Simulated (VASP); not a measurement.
Write the native input for VASP 6.6.1 that does the following.

```yaml
Task: single point
Functional: r2SCAN
Potentials_or_basis: VASP PAW PBE potentials, release 64 (Ge_d)
Cutoff: 520 eV
k_mesh: 9 × 9 × 1
Occupations: fermi-dirac, width 0.02 eV
Spin: no spin polarisation
Dipole_correction: yes
Further_INCAR_settings: ALGO = Normal; EDIFF = 1e-06; NBANDS = 36
```

System: Ge, a slab with vacuum.

```
Ge
1.0
     4.01228    0.00000    0.00000
    -2.00614    3.47474    0.00000
     0.00000    0.00000   20.09500
Ge
4
Direct
  0.16667 0.33333 0.39758
  0.50000 0.00000 0.43396
  0.50000 0.00000 0.56604
  0.83333 0.66667 0.60242
```

One way to write it, as run:

POSCAR

```
Ge
1.0
    4.0122815186      0.0000000000      0.0000000000
   -2.0061407593      3.4747377222      0.0000000000
    0.0000000000      0.0000000000     20.0950000000
Ge
4
Direct
    0.1666666667      0.3333333333      0.3975849119
    0.5000000000      1.0000000000      0.4339595951
    0.5000000000      1.0000000000      0.5660404754
    0.8333333333      0.6666666667      0.6024150180
```

INCAR.step1

```
  PREC = Accurate
  ENCUT = 520
  ISMEAR = -1
  SIGMA = 0.02
  LREAL = False
  LASPH = True
  NELM = 80
  LDIPOL = True
  IDIPOL = 3
  DIPOL = 0.5 0.5 0.500
  NBANDS = 36
  GGA = PE
  ALGO = Normal
  EDIFF = 1E-4
  LWAVE = True
  LCHARG = False
```

INCAR.step2

```
  PREC = Accurate
  ENCUT = 520
  EDIFF = 1E-6
  ISMEAR = -1
  SIGMA = 0.02
  LREAL = False
  LASPH = True
  NELM = 80
  ALGO = Normal
  ISIF = 2
  LWAVE = False
  LCHARG = False
  LDIPOL = True
  IDIPOL = 3
  DIPOL = 0.5 0.5 0.500
  METAGGA = R2SCAN
  LMIXTAU = True
  NBANDS = 36
  ISTART = 1
```

KPOINTS

```
Automatic mesh
0
Gamma
  9 9 1
```

Potentials or basis: VASP PAW PBE potentials, release 64 (Ge_d).

Launch:

```console
$ cat potpaw_PBE.64/Ge_d/POTCAR > POTCAR
$ cp INCAR.step1 INCAR
$ mpirun -np 1 vasp_std > vasp.out
$ cp INCAR.step2 INCAR
$ mpirun -np 1 vasp_std > vasp.out
```

It gave:

The largest force is 0.016 eV/Å. The band gap on the k mesh is zero (filled and empty bands touch).

Caveat: the PAW data sets were made with another functional, which shifts forces and pressure a little.

It took 14 min on 1 thread of Intel(R) Xeon(R) Platinum 8259CL CPU @ 2.50GHz (Skylake/Cascade Lake), on a shared host, peak memory 0.42 GiB.
